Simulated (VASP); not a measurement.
# Li in VASP: single point with PBE

Aim: the single point of Li with PBE.

Everything below comes from runs of VASP 6.6.1. Logs are shortened: lines on timing, memory, paths and dates and some standing lists are left out, and cuts for length are marked.

## Step 1: The cell of the first run

The cell holds a sublattice, 1 atom: a = 3.592 Å, b = 3.592 Å, c = 3.592 Å, α = 90.00°, β = 90.00°, γ = 90.00°.

## Step 2: Single point, PBE

The input, INCAR:

```
SYSTEM = Li
PREC = Accurate
ENCUT = 650
EDIFF = 1E-6
ISMEAR = 0
SIGMA = 0.1
LREAL = .False.
LASPH = .True.
NELM = 120
ALGO = Normal
ISIF = 2
LWAVE = .False.
LCHARG = .False.
GGA = PE
NBANDS = 8
GGA_COMPAT = .False.
```

The input, KPOINTS:

```
regular mesh
0
Gamma
  10 10 10
  0 0 0
```

The input, POSCAR:

```
Li
1.0
    3.5924670400      0.0000000000      0.0000000000
    0.0000000000      3.5924670400      0.0000000000
    0.0000000000      0.0000000000      3.5924670400
Li
1
Direct
    0.0000000000      0.0000000000      0.0000000000
```

Potentials or basis: VASP PAW PBE potentials, release 64 (Li_sv).

On the command line:

```bash
cat potpaw_PBE.64/Li_sv/POTCAR > POTCAR
mpirun -np 1 vasp_std > vasp.out
```

OUTCAR:

```text
SYSTEM = Li
   PREC = Accurate
   ENCUT = 650
   EDIFF = 1E-6
   ISMEAR = 0
   LREAL = .False.
   LASPH = .True.
   NELM = 120
   ISIF = 2
   GGA = PE

 ion  position               nearest neighbor table
   1  0.000  0.000  0.000-

  LATTYP: Found a simple cubic cell.
 ALAT       =     3.5924670400

  Lattice vectors:

 A1 = (   3.5924670400,   0.0000000000,   0.0000000000)
 A2 = (   0.0000000000,   3.5924670400,   0.0000000000)
 A3 = (   0.0000000000,   0.0000000000,   3.5924670400)

Analysis of symmetry for initial positions (statically):
=====================================================================
 Subroutine PRICEL returns:
 Original cell was already a primitive cell.

 Routine SETGRP: Setting up the symmetry group for a
 simple cubic supercell.

 Subroutine GETGRP returns: Found 48 space group operations
 (whereof 48 operations were pure point group operations)
 out of a pool of 48 trial point group operations.

The static configuration has the point symmetry O_h .

Analysis of symmetry for dynamics (positions and initial velocities):
=====================================================================
 Subroutine PRICEL returns:
 Original cell was already a primitive cell.

 Routine SETGRP: Setting up the symmetry group for a
 simple cubic supercell.

 Subroutine GETGRP returns: Found 48 space group operations
 (whereof 48 operations were pure point group operations)
 out of a pool of 48 trial point group operations.

The dynamic configuration has the point symmetry O_h .

 Subroutine INISYM returns: Found 48 space group operations
 (whereof 48 operations are pure point group operations),
 and found     1 'primitive' translations

----------------------------------------------------------------------------------------

                                     Primitive cell

  volume of cell :      46.3637

  direct lattice vectors                    reciprocal lattice vectors
     3.592467040  0.000000000  0.000000000     0.278360243  0.000000000  0.000000000
     0.000000000  3.592467040  0.000000000     0.000000000  0.278360243  0.000000000
     0.000000000  0.000000000  3.592467040     0.000000000  0.000000000  0.278360243

  length of vectors
     3.592467040  3.592467040  3.592467040     0.278360243  0.278360243  0.278360243

  position of ions in fractional coordinates (direct lattice)
[... 71 lines left out ...]
   ISPIN  =      1    spin polarized calculation?
   LNONCOLLINEAR =      F non collinear calculations
   LSORBIT =      F    spin-orbit coupling
   LASPH  =      T    aspherical Exc in radial PAW
   ENCUT  =  650.0 eV  47.77 Ry    6.91 a.u.   7.47  7.47  7.47*2*pi/ulx,y,z
   NELM   =    120;   NELMIN=  2; NELMDL= -5     # of ELM steps
   EDIFF  = 0.1E-05   stopping-criterion for ELM
   LREAL  =      F    real-space projection
[... 7 lines left out ...]
   TEBEG  =    0.0;   TEEND  =   0.0 temperature during run
   PSTRESS=    0.0 pullay stress
   NELECT =       3.0000    total number of electrons
   NUPDOWN=      -1.0000    fix difference up-down
   EMIN   =  10.00;   EMAX   =-10.00  energy-range for DOS
   EFERMI =   0.00;   METHOD = LEGACY
   ISMEAR =     0;   SIGMA  =   0.10  broadening in eV -4-tet -1-fermi 0-gaus
   EFERMI_NEDOS =   21; number of points for ismear=-14 and -15
   IALGO  =     38    algorithm
   IMIX   =      4    mixing-type and parameters
     AMIX     =   0.40;   BMIX     =  1.00
     AMIX_MAG =   1.60;   BMIX_MAG =  1.00
  volume/ion in A,a.u.               =      46.36       312.88
  Fermi-wavevector in a.u.,A,eV,Ry     =   0.657238  1.241999  5.877191  0.431961
  Thomas-Fermi vector in A             =   1.728682
   LORBIT       =      0    0 simple, 1 ext, 2 COOP (PROOUT), +10 PAW based schemes
   GGA     = PE    functional components
   LHFCALC =     F    Hartree Fock is set to
   AEXX    =    0.0000 exact exchange contribution
   IVDW    =     0    specifies the selected vdW correction
   LEPSILON=     F    determine dielectric tensor
   LRPA    =     F    only Hartree local field effects (RPA)
 non-spin polarized calculation
 Gauss-broadening in eV      SIGMA  =   0.10
  energy-cutoff  :      650.00
  volume of cell :       46.36
 maximum number of plane-waves:      1771
 NGX is ok and might be reduce to    30
   NGX = 15   NGY = 15   NGZ = 15

 number of electron       2.9999988 magnetization

 Free energy of the ion-electron system (eV)
  ---------------------------------------------------
  ext. energy  EPLUGINS =         0.00000000
  ---------------------------------------------------
  free energy    TOTEN  =        -1.41936872 eV

  energy without entropy =       -1.41589906  energy(sigma->0) =       -1.41763389

 E-fermi :  -1.0107     XC(G=0):  -5.3017

 val. band max:       -1.0540043654   @ k =   0.4000   0.2000   0.2000
 cond. band min:      -0.9604807878   @ k =   0.4000   0.3000   0.0000
 fundamental gap:      0.0935235776
 Fermi energy:        -1.0106914723

 k-point     1 :       0.0000    0.0000    0.0000
  band No.  band energies     occupation
      1     -49.1404      2.00000
      2      -3.4639      2.00000
      3       5.7151      0.00000
      4       5.7151      0.00000
      5       5.7151      0.00000
      6       7.5312      0.00000
      7       7.5312      0.00000
      8       9.8952      0.00000
[... 243 lines left out ...]
 k-point    24 :       0.3000    0.1000    0.1000
  band No.  band energies     occupation
      1     -49.1399      2.00000
      2      -2.3546      2.00000
      3       1.6696      0.00000
      4       5.2689      0.00000
      5       6.0774      0.00000
      6       9.2681      0.00000
      7       9.9519      0.00000
      8      11.0440      0.00000

 [... further k-points ...]

------------------------ aborting loop because EDIFF is reached ----------------------------------------

  FORCE on cell =-STRESS in cart. coord.  units (eV):
  Direction    XX          YY          ZZ          XY          YZ          ZX
  --------------------------------------------------------------------------------------
  -------------------------------------------------------------------------------------
  Total       -0.7605003     -0.7605003     -0.7605003     -0.0000000     -0.0000000      0.0000000
  in kB      -26.2803758    -26.2803758    -26.2803758     -0.0000000     -0.0000000      0.0000000
  external PRESSURE =     -26.2803758 kB  Pullay stress =       0.0000000 kB

 VOLUME and BASIS-vectors are now :
 -----------------------------------------------------------------------------
  energy-cutoff  :      650.00
  volume of cell :       46.36
      direct lattice vectors                 reciprocal lattice vectors
     3.592467040  0.000000000  0.000000000     0.278360243  0.000000000  0.000000000
     0.000000000  3.592467040  0.000000000     0.000000000  0.278360243  0.000000000
     0.000000000  0.000000000  3.592467040     0.000000000  0.000000000  0.278360243

 POSITION                                       TOTAL-FORCE (eV/Angst)
 -----------------------------------------------------------------------------------
      0.00000      0.00000      0.00000         0.000000      0.000000      0.000000
 -----------------------------------------------------------------------------------
    total drift:                                0.000000      0.000000     -0.000000

  FREE ENERGIE OF THE ION-ELECTRON SYSTEM (eV)
  ---------------------------------------------------
  free  energy   TOTEN  =        -1.4193687167 eV

  energy  without entropy=       -1.4158990571  energy(sigma->0) =       -1.41763389
```

Wall time 14 s (1 thread of Intel Xeon Platinum 8488C (Sapphire Rapids), shared host); peak memory 0.16 GiB.

Results:

```yaml
Free_energy: -1.4194 eV
Pressure: -2.6 GPa
Band_gap_on_the_k_mesh: zero (an odd number of electrons rules out a gap without spin polarisation)
```

Levels at points of the mesh, in eV from the Fermi level:
| k point | band 1 | band 2 | band 3 | band 4 | band 5 | band 6 |
| --- | --- | --- | --- | --- | --- | --- |
| (0.00, 0.00, 0.00) | -48.13 | -2.45 | 6.73 | 6.73 | 6.73 | 8.54 |
| (0.50, 0.00, 0.00) | -48.13 | -0.16 | 0.35 | 8.17 | 8.17 | 10.62 |
| (0.50, 0.50, 0.00) | -48.13 | 1.89 | 1.89 | 3.43 | 3.81 | 9.36 |
| (0.50, 0.50, 0.50) | -48.13 | 3.71 | 3.71 | 3.71 | 6.27 | 6.27 |
